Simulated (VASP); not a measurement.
Here is a VASP 6.6.1 calculation.

Contents of INCAR:

```
ALGO = Normal ; EDIFF = 1E-6
ENCUT = 500 ; GGA = PE
GGA_COMPAT = F ; ISIF = 2
ISMEAR = 0 ; LASPH = T
LCHARG = F ; LMAXMIX = 6
LREAL = F ; LWAVE = F
NBANDS = 20 ; NELM = 200
PREC = Accurate ; SIGMA = 0.1
```

File KPOINTS:

```
k-points
0
Gamma
  6 6 4
```

File POSCAR:

```
TmH2
1.0
    4.1777260300      0.0000000000      0.0000000000
   -2.0888630200      3.6180168800      0.0000000000
    0.0000000000      0.0000000000      5.2049093000
Tm H
2 4
Direct
    0.3333333300      0.6666666700      0.2500000000
    0.6666666700      0.3333333300      0.7500000000
    0.3333333300      0.6666666700      0.7500000000
    0.6666666700      0.3333333300      0.2500000000
    0.0000000000      0.0000000000      0.0000000000
    0.0000000000      0.0000000000      0.5000000000
```

Potentials or basis: VASP PAW PBE potentials, release 64 (Tm_3, H), 4f in core.

Command:

```bash
$ cat potpaw_PBE.64/Tm_3/POTCAR potpaw_PBE.64/H/POTCAR > POTCAR
$ mpirun -np 1 vasp_std > vasp.out
```

Question: Estimate the band gap on the k mesh.

Answer: Zero (bands 11 and 12 overlap by 2.31 eV).

Question: What does it give for the pressure?

Answer: -12.7 GPa.

Stress tensor (GPa, compression positive):
```
-15.80   0.00   0.00
  0.00 -15.80   0.00
  0.00   0.00  -6.46
```

Caveat: the stress differs along the axes, from -16 to -6 GPa; spin-orbit coupling is left out, which moves the levels of the heavy elements; the 4f electrons are frozen in the core, so they carry no moment and show no levels. Spin polarisation is off, so any magnetic state and its effect on volume and gap are missing.

Run time: the PBE single point behind this (6 atoms in its input) took 18 s on one MPI rank of AMD EPYC 9R45 (Zen 5). The host was shared with other jobs, which can slow a run.
